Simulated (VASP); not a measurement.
A run of VASP 6.6.1 is set up as follows.

The input INCAR:

```
SYSTEM = ScAl14
PREC     = Accurate       ! precision mode
ENCUT    = 400            ! plane-wave cutoff, eV
EDIFF    = 1E-6           ! SCF threshold, eV
ISMEAR   = 1              ! smearing method
SIGMA    = 0.1            ! smearing width, eV
LREAL    = .FALSE.        ! projectors in reciprocal space
LASPH    = .TRUE.         ! aspherical terms in the spheres
NELM     = 120            ! most SCF steps
ALGO     = Normal         ! electronic algorithm
ISIF     = 2              ! what is computed and relaxed
LWAVE    = .FALSE.        ! write WAVECAR
LCHARG   = .FALSE.        ! write CHGCAR
LDIPOL   = .TRUE.       
IDIPOL   = 3            
DIPOL    = 0.5 0.5 0.500
GGA      = PE             ! functional
NBANDS   = 40             ! bands
GGA_COMPAT= .FALSE.      
NELMDL   = -8
```

Contents of KPOINTS:

```
regular mesh
0
G
  6 6 1
  0 0 0
```

POSCAR

```
ScAl14
1.0
    4.2859434196      2.4744905870      0.0000000000
   -4.2859434196      2.4744905870      0.0000000000
    0.0000000000      0.0000000000     21.3318960797
Al Sc
14 1
Direct
    0.0009066157      0.0000000000      0.2740683629
    0.3324267177      0.6657600510      0.2740683629
    0.6666666667      0.3342399490      0.2740683629
    0.3307230293      1.0000000000      0.3868511092
    0.6666666667      0.6640563626      0.3868511092
    0.0026103041      0.3359436374      0.3868511092
    0.0000000000      0.6666666667      0.4999994864
    0.3333333333      0.3333333333      0.4999994864
    0.0026117575      0.0000000000      0.6131487398
    0.3307215759      0.6640549092      0.6131487398
    0.6666666667      0.3359450908      0.6131487398
    0.3324217781      1.0000000000      0.7259286358
    0.6666666667      0.6657551114      0.7259286358
    0.0009115552      0.3342448886      0.7259286358
    0.6666666667      1.0000000000      0.4999963477
```

Potentials or basis: VASP PAW PBE potentials, release 64 (Al, Sc_sv).

Launch:

```console
$ cat potpaw_PBE.64/Al/POTCAR potpaw_PBE.64/Sc_sv/POTCAR > POTCAR
$ mpirun -np 1 vasp_std > vasp.out
```

(1) What does it give for the largest force?

(2) What does it give for the band gap on the k mesh?

Results:

(1) 0.059 eV/Å.

(2) zero (an odd number of electrons rules out a gap without spin polarisation).

The PBE single point behind this (15 atoms in its input) took 2.6 min of wall time on one MPI rank of Intel Xeon 8481C. The host was shared with other jobs.
